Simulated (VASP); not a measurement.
A run of VASP 6.6.1:

INCAR

```
PREC = Accurate ; ENCUT = 520
EDIFF = 1E-7 ; ISMEAR = -1
SIGMA = 0.08 ; LREAL = False
LASPH = True ; NELM = 100
ALGO = Normal ; ISIF = 2
LWAVE = False ; LCHARG = False
GGA = CA ; NBANDS = 20
```

File KPOINTS:

```
Automatic mesh
0
Gamma
  12 12 10
```

Contents of POSCAR:

```
Ga
1.0
    1.4690811355     -4.1184929765      0.0000000000
    1.4690811355      4.1184929765      0.0000000000
    0.0000000000      0.0000000000      3.2117153101
Ga
2
Direct
    0.8670000000      0.1330000000      0.2500000000
    0.1330000000      0.8670000000      0.7500000000
```

Potentials or basis: VASP PAW LDA potentials, release 64 (Ga_d).

Run with:

```sh
$ cat potpaw_LDA.64/Ga_d/POTCAR > POTCAR
$ mpirun -np 1 vasp_std > vasp.out
```

Hardware: 1 thread of Intel(R) Xeon(R) Platinum 8259CL CPU @ 2.50GHz (Skylake/Cascade Lake) (shared host).

How long does it take, and how much memory?

It took 2.4 min on 1 thread of Intel(R) Xeon(R) Platinum 8259CL CPU @ 2.50GHz (Skylake/Cascade Lake), with other jobs on the host, peak memory 0.27 GiB. Counts: scf iterations 11, k points 258.
